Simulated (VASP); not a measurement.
# HfO2 (Fm-3m) in VASP: relaxation of cell and atoms with LDA

Aim: the relaxation of cell and atoms of HfO2 with LDA.

Program: VASP 6.6.1. These are calculated values, not measurements. Logs are shortened: lines on timing, memory, paths and dates and some standing lists are left out, and cuts for length are marked.

**1. The cell of the first run**

The structure is cubic, space group Fm-3m (No. 225). The conventional cell has a = 5.032 Å, b = 5.032 Å, c = 5.032 Å, α = 90.00°, β = 90.00°, γ = 90.00°. Within 2.9 Å of Hf (site symmetry m-3m) lie 8 O at 2.18 Å. Within 2.9 Å of O (site symmetry -43m) lie 4 Hf at 2.18 Å and 6 O at 2.52 Å.

**2. Relaxation of cell and atoms, LDA**

Input file INCAR:

```
SYSTEM = HfO2
PREC     = Accurate       ! precision mode
ENCUT    = 600            ! plane-wave cutoff, eV
EDIFF    = 1E-7           ! SCF threshold, eV
ISMEAR   = 0              ! smearing method
SIGMA    = 0.02           ! smearing width, eV
LREAL    = .False.        ! projectors in reciprocal space
LASPH    = .True.         ! aspherical terms in the spheres
NELM     = 120            ! most SCF steps
ALGO     = Normal         ! electronic algorithm
ISIF     = 3              ! what is computed and relaxed
LWAVE    = .False.        ! write WAVECAR
LCHARG   = .False.        ! write CHGCAR
IBRION   = 2              ! ionic algorithm
NSW      = 100            ! ionic steps
EDIFFG   = -0.002         ! ionic threshold
GGA_COMPAT= .False.      
NELMIN   = 4
```

Input file KPOINTS:

```
regular mesh
0
Gamma
  8 8 8
  0 0 0
```

Input file POSCAR:

```
HfO2
1.0
    0.0000000000      2.5160796100      2.5160796100
    2.5160796100      0.0000000000      2.5160796100
    2.5160796100      2.5160796100      0.0000000000
Hf O
1 2
Direct
    0.0000000000      0.0000000000      0.0000000000
    0.7500000000      0.7500000000      0.7500000000
    0.2500000000      0.2500000000      0.2500000000
```

Potentials or basis: VASP PAW LDA potentials, release 64 (Hf_pv, O).

On the command line:

```console
$ cat potpaw_LDA.64/Hf_pv/POTCAR potpaw_LDA.64/O/POTCAR > POTCAR
$ mpirun -np 1 vasp_std > vasp.out
```

OUTCAR:

```text
SYSTEM = HfO2
   PREC = Accurate
   ENCUT = 600
   EDIFF = 1E-7
   ISMEAR = 0
   LREAL = .False.
   LASPH = .True.
   NELM = 120
   ISIF = 3
   IBRION = 2
   NSW = 100
   EDIFFG = -0.002
   NELMIN = 4

 ion  position               nearest neighbor table
   1  0.000  0.000  0.000-   2 2.18   2 2.18   2 2.18   2 2.18   3 2.18   3 2.18   3 2.18   3 2.18

   2  0.750  0.750  0.750-   1 2.18   1 2.18   1 2.18   1 2.18
   3  0.250  0.250  0.250-   1 2.18   1 2.18   1 2.18   1 2.18

  LATTYP: Found a face centered cubic cell.
 ALAT       =     5.0321592200

  Lattice vectors:

 A1 = (   0.0000000000,   2.5160796100,   2.5160796100)
 A2 = (   2.5160796100,   0.0000000000,   2.5160796100)
 A3 = (   2.5160796100,   2.5160796100,   0.0000000000)

Analysis of symmetry for initial positions (statically):
=====================================================================
 Subroutine PRICEL returns:
 Original cell was already a primitive cell.

 Routine SETGRP: Setting up the symmetry group for a
 face centered cubic supercell.

 Subroutine GETGRP returns: Found 48 space group operations
 (whereof 48 operations were pure point group operations)
 out of a pool of 48 trial point group operations.

The static configuration has the point symmetry O_h .

Analysis of symmetry for dynamics (positions and initial velocities):
=====================================================================
 Subroutine PRICEL returns:
 Original cell was already a primitive cell.

 Routine SETGRP: Setting up the symmetry group for a
 face centered cubic supercell.

 Subroutine GETGRP returns: Found 48 space group operations
 (whereof 48 operations were pure point group operations)
 out of a pool of 48 trial point group operations.

The dynamic configuration has the point symmetry O_h .

 Subroutine INISYM returns: Found 48 space group operations
 (whereof 48 operations are pure point group operations),
 and found     1 'primitive' translations

----------------------------------------------------------------------------------------

                                     Primitive cell

  volume of cell :      31.8569

  direct lattice vectors                    reciprocal lattice vectors
     0.000000000  2.516079610  2.516079610    -0.198721852  0.198721852  0.198721852
     2.516079610  0.000000000  2.516079610     0.198721852 -0.198721852  0.198721852
     2.516079610  2.516079610  0.000000000     0.198721852  0.198721852 -0.198721852

  length of vectors
     3.558273908  3.558273908  3.558273908     0.344196344  0.344196344  0.344196344

  position of ions in fractional coordinates (direct lattice)
     0.000000000  0.000000000  0.000000000
     0.750000000  0.750000000  0.750000000
     0.250000000  0.250000000  0.250000000

  ion indices of the primitive-cell ions
   primitive index   ion index
                 1           1
                 2           2
                 3           3

----------------------------------------------------------------------------------------

 KPOINTS: regular mesh

Automatic generation of k-mesh.
 Grid dimensions read from file:
 generate k-points for:    8    8    8

 Generating k-lattice:

  Cartesian coordinates                     Fractional coordinates (reciprocal lattice)
    -0.024840232  0.024840232  0.024840232     0.125000000  0.000000000  0.000000000
     0.024840232 -0.024840232  0.024840232     0.000000000  0.125000000  0.000000000
     0.024840232  0.024840232 -0.024840232     0.000000000  0.000000000  0.125000000

  Length of vectors
     0.043024543  0.043024543  0.043024543

  Shift w.r.t. Gamma in fractional coordinates (k-lattice)
     0.000000000  0.000000000  0.000000000

 Subroutine IBZKPT returns following result:
 ===========================================

 Found     29 irreducible k-points:

 Following reciprocal coordinates:
            Coordinates               Weight
  0.000000  0.000000  0.000000      1.000000
  0.125000  0.000000  0.000000      8.000000
  0.250000  0.000000  0.000000      8.000000
  0.375000  0.000000  0.000000      8.000000
  0.500000  0.000000  0.000000      4.000000
  0.125000  0.125000  0.000000      6.000000
[... 16 lines left out ...]
  0.500000  0.250000  0.125000     48.000000
 -0.375000  0.250000  0.125000     24.000000
 [... further k-points ...]
   k-points           NKPTS =     29   k-points in BZ     NKDIM =     29   number of bands    NBANDS=     15
   number of dos      NEDOS =    301   number of ions     NIONS =      3
   total plane-waves  NPLWV =  21952
   dimension x,y,z NGX =    28 NGY =   28 NGZ =   28
   dimension x,y,z NGXF=    56 NGYF=   56 NGZF=   56
   ions per type =               1   2
   NGX,Y,Z   is equivalent  to a cutoff of  13.08, 13.08, 13.08 a.u.
   NGXF,Y,Z  is equivalent  to a cutoff of  26.16, 26.16, 26.16 a.u.
 SYSTEM =  HfO2
   PREC   = accura    normal or accurate (medium, high low for compatibility)
   ISTART =      0    job   : 0-new  1-cont  2-samecut
   ICHARG =      2    charge: 1-file 2-atom 10-const
   ISPIN  =      1    spin polarized calculation?
   LNONCOLLINEAR =      F non collinear calculations
   LSORBIT =      F    spin-orbit coupling
   LASPH  =      T    aspherical Exc in radial PAW
   ENCUT  =  600.0 eV  44.10 Ry    6.64 a.u.   7.11  7.11  7.11*2*pi/ulx,y,z
   NELM   =    120;   NELMIN=  4; NELMDL= -5     # of ELM steps
   EDIFF  = 0.1E-06   stopping-criterion for ELM
   LREAL  =      F    real-space projection
   EDIFFG = -.2E-02   stopping-criterion for IOM
   NSW    =    100    number of steps for IOM
   IBRION =      2    ionic relax: 0-MD 1-quasi-New 2-CG
   NFREE  =      1    steps in history (QN), initial steepest desc. (CG)
   ISIF   =      3    stress and relaxation
   ISYM   =      2    0-nonsym 1-usesym 2-fastsym
   POTIM  = 0.5000    time-step for ionic-motion
   TEBEG  =    0.0;   TEEND  =   0.0 temperature during run
   PSTRESS=    0.0 pullay stress
   NELECT =      22.0000    total number of electrons
   NUPDOWN=      -1.0000    fix difference up-down
   EMIN   =  10.00;   EMAX   =-10.00  energy-range for DOS
   EFERMI =   0.00;   METHOD = LEGACY
   ISMEAR =     0;   SIGMA  =   0.02  broadening in eV -4-tet -1-fermi 0-gaus
   EFERMI_NEDOS =   21; number of points for ismear=-14 and -15
   IALGO  =     38    algorithm
   IMIX   =      4    mixing-type and parameters
     AMIX     =   0.40;   BMIX     =  1.00
     AMIX_MAG =   1.60;   BMIX_MAG =  1.00
  volume/ion in A,a.u.               =      10.62        71.66
  Fermi-wavevector in a.u.,A,eV,Ry     =   1.447043  2.734514 28.489682  2.093933
  Thomas-Fermi vector in A             =   2.565043
   LORBIT       =      0    0 simple, 1 ext, 2 COOP (PROOUT), +10 PAW based schemes
   GGA     = CA    functional components
   LHFCALC =     F    Hartree Fock is set to
   AEXX    =    0.0000 exact exchange contribution
   IVDW    =     0    specifies the selected vdW correction
   LEPSILON=     F    determine dielectric tensor
   LRPA    =     F    only Hartree local field effects (RPA)
 conjugate gradient relaxation of ions
 non-spin polarized calculation
 Gauss-broadening in eV      SIGMA  =   0.02
  energy-cutoff  :      600.00
  volume of cell :       31.86
 maximum number of plane-waves:      1090
   NGX = 15   NGY = 15   NGZ = 15

--------------------------------------- Ionic step        1  -------------------------------------------

 number of electron      21.9999994 magnetization

 Free energy of the ion-electron system (eV)
  ---------------------------------------------------
  ext. energy  EPLUGINS =         0.00000000
  ---------------------------------------------------
  free energy    TOTEN  =       -33.05379683 eV

  energy without entropy =      -33.05379683  energy(sigma->0) =      -33.05379683

------------------------ aborting loop because EDIFF is reached ----------------------------------------

  FORCE on cell =-STRESS in cart. coord.  units (eV):
  Direction    XX          YY          ZZ          XY          YZ          ZX
  --------------------------------------------------------------------------------------
  -------------------------------------------------------------------------------------
  Total       -1.6765364     -1.6765364     -1.6765364      0.0000000     -0.0000000      0.0000000
  in kB      -84.3180287    -84.3180287    -84.3180287      0.0000000     -0.0000000      0.0000000
  external PRESSURE =     -84.3180287 kB  Pullay stress =       0.0000000 kB
[... 170 lines left out ...]
  energy  without entropy=      -33.0802521213  energy(sigma->0) =      -33.08025212

--------------------------------------- Ionic step        6  -------------------------------------------

 number of electron      22.0000004 magnetization

 Free energy of the ion-electron system (eV)
  ---------------------------------------------------
  ext. energy  EPLUGINS =         0.00000000
  ---------------------------------------------------
  free energy    TOTEN  =       -33.08025288 eV

  energy without entropy =      -33.08025288  energy(sigma->0) =      -33.08025288

 E-fermi :   4.6198     XC(G=0): -12.5950

 val. band max:        4.5320958604   @ k =   0.5000   0.5000   0.0000
 cond. band min:       8.2687266749   @ k =   0.5000   0.5000   0.0000
 fundamental gap:      3.7366308145
 Fermi energy:         4.6197990884

 k-point     1 :       0.0000    0.0000    0.0000
  band No.  band energies     occupation
      1     -24.7245      2.00000
      2     -24.7245      2.00000
      3     -24.7245      2.00000
      4     -14.2860      2.00000
      5     -10.8443      2.00000
      6      -1.2160      2.00000
      7      -1.2160      2.00000
      8      -1.2160      2.00000
      9       3.8931      2.00000
     10       3.8931      2.00000
     11       3.8931      2.00000
     12       8.3373      0.00000
     13       8.3373      0.00000
     14      10.6551      0.00000
     15      15.5889      0.00000
[... 397 lines left out ...]
 k-point    24 :      -0.3750    0.2500    0.1250
  band No.  band energies     occupation
      1     -25.2192      2.00000
      2     -24.9558      2.00000
      3     -24.8270      2.00000
      4     -12.4836      2.00000
      5     -11.7865      2.00000
      6      -0.6400      2.00000
      7      -0.1958      2.00000
      8       0.7612      2.00000
      9       2.2069      2.00000
     10       3.0920      2.00000
     11       3.2366      2.00000
     12       9.1463      0.00000
     13       9.6029      0.00000
     14      11.9784      0.00000
     15      13.0281      0.00000

 [... further k-points ...]
[... 5 lines left out ...]
  --------------------------------------------------------------------------------------
  -------------------------------------------------------------------------------------
  Total        0.0001984      0.0001984      0.0001984     -0.0000000      0.0000000      0.0000000
  in kB        0.0102955      0.0102955      0.0102955     -0.0000000      0.0000000      0.0000000
  external PRESSURE =       0.0102955 kB  Pullay stress =       0.0000000 kB
[... 18 lines left out ...]
  FREE ENERGIE OF THE ION-ELECTRON SYSTEM (eV)
  ---------------------------------------------------
  free  energy   TOTEN  =       -33.0802528784 eV

  energy  without entropy=      -33.0802528784  energy(sigma->0) =      -33.08025288

 reached required accuracy - stopping structural energy minimisation
```

Run time: 57 s. Hardware: 1 thread of Intel Xeon 8481C, shared host; peak memory 0.16 GiB.

What came out:

| Quantity | Value |
| --- | --- |
| Free energy | -33.0803 eV |
| Relaxed volume | 10.29 Å³/atom |
| Relaxed cell | a = 3.521 Å, b = 3.521 Å, c = 3.521 Å, α = 60.00°, β = 60.00°, γ = 60.00° |
| Space group after relaxing (to 0.1 Å) | Fm-3m (No. 225) |
| Energy gained by relaxing | 8.8 meV/atom |
| Ionic steps | 6 |
| Pressure after relaxing | 0.0 GPa |
| Band gap on the k mesh | 3.74 eV |

The path:
| step | energy change (eV) | largest force (eV/Å) | pressure (GPa) | volume (Å³) |
| --- | --- | --- | --- | --- |
| 1 | 0.0000 | 0.0000 | -8.43 | 31.86 |
| 2 | 0.0484 | 0.0000 | 16.40 | 29.35 |
| 3 | -0.0265 | 0.0000 | -0.13 | 30.89 |
| 4 | -0.0265 | 0.0000 | 0.04 | 30.87 |
| 5 | -0.0265 | 0.0000 | -0.05 | 30.88 |
| 6 | -0.0265 | 0.0000 | 0.00 | 30.88 |

Final structure:
```
CELL_PARAMETERS angstrom
0.00000 2.49006 2.49006
2.49006 0.00000 2.49006
2.49006 2.49006 0.00000
ATOMIC_POSITIONS crystal
Hf 0.00000 0.00000 0.00000
O 0.75000 0.75000 0.75000
O 0.25000 0.25000 0.25000
```

Caveat: spin-orbit coupling is left out, which moves the levels of the heavy elements. A k mesh can miss the band edges.
